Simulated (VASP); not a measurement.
Here is a VASP 6.6.1 calculation.

INCAR

```
SYSTEM = SiSn2B2N2
PREC     = Accurate       ! precision mode
ENCUT    = 600            ! plane-wave cutoff, eV
EDIFF    = 1E-6           ! SCF threshold, eV
ISMEAR   = 0              ! smearing method
SIGMA    = 0.15           ! smearing width, eV
LREAL    = .False.        ! projectors in reciprocal space
LASPH    = .True.         ! aspherical terms in the spheres
NELM     = 120            ! most SCF steps
ALGO     = Normal         ! electronic algorithm
ISIF     = 2              ! what is computed and relaxed
LWAVE    = .False.        ! write WAVECAR
LCHARG   = .False.        ! write CHGCAR
GGA      = PE             ! functional
NBANDS   = 33             ! bands
GGA_COMPAT= .False.
```

The input KPOINTS:

```
regular mesh
0
Gamma
  4 4 2
  0 0 0
```

The input POSCAR:

```
SiSn2B2N2
1.0
    3.0093403773      0.0000000000      0.0000000000
   -1.5046701887      2.6061652154      0.0000000000
    0.0000000000      0.0000000000     11.2257260759
Si Sn B N
1 2 2 2
Direct
    0.0000000000      0.0000000000      0.5000000000
    0.3333333333      0.6666666667      0.2253554127
    0.6666666667      0.3333333333      0.7746445873
    0.3333333333      0.6666666667      1.0086743545
    0.6666666667      0.3333333333     -0.0086743545
    0.3333333333      0.6666666667      0.4172585999
    0.6666666667      0.3333333333      0.5827414001
```

Potentials or basis: VASP PAW PBE potentials, release 64 (Si, Sn_d, B, N).

Command:

```console
$ cat potpaw_PBE.64/Si/POTCAR potpaw_PBE.64/Sn_d/POTCAR potpaw_PBE.64/B/POTCAR potpaw_PBE.64/N/POTCAR > POTCAR
$ mpirun -np 1 vasp_std > vasp.out
```

Task: What does it give for the band gap on the k mesh?

Result: Zero (bands 24 and 25 overlap by 2.46 eV).

Task: Predict the largest force.

Result: 0.016 eV/Å.

Forces on the atoms (eV/Å):
```
Si   0.000  0.000  0.000
Sn   0.000  0.000 -0.001
Sn   0.000  0.000  0.001
B    0.000  0.000  0.006
B    0.000  0.000 -0.006
N    0.000  0.000  0.016
N    0.000  0.000 -0.016
```

Caveat: the k points lie up to 0.60 Å⁻¹ apart, too coarse for converged energies and pressures of a metal; spin-orbit coupling is left out, which moves the levels of the heavy elements.

Timing: the PBE single point behind this (7 atoms in its input) needed 62 s of wall time on one MPI rank of Intel Xeon (Emerald Rapids). The host was shared with other jobs.
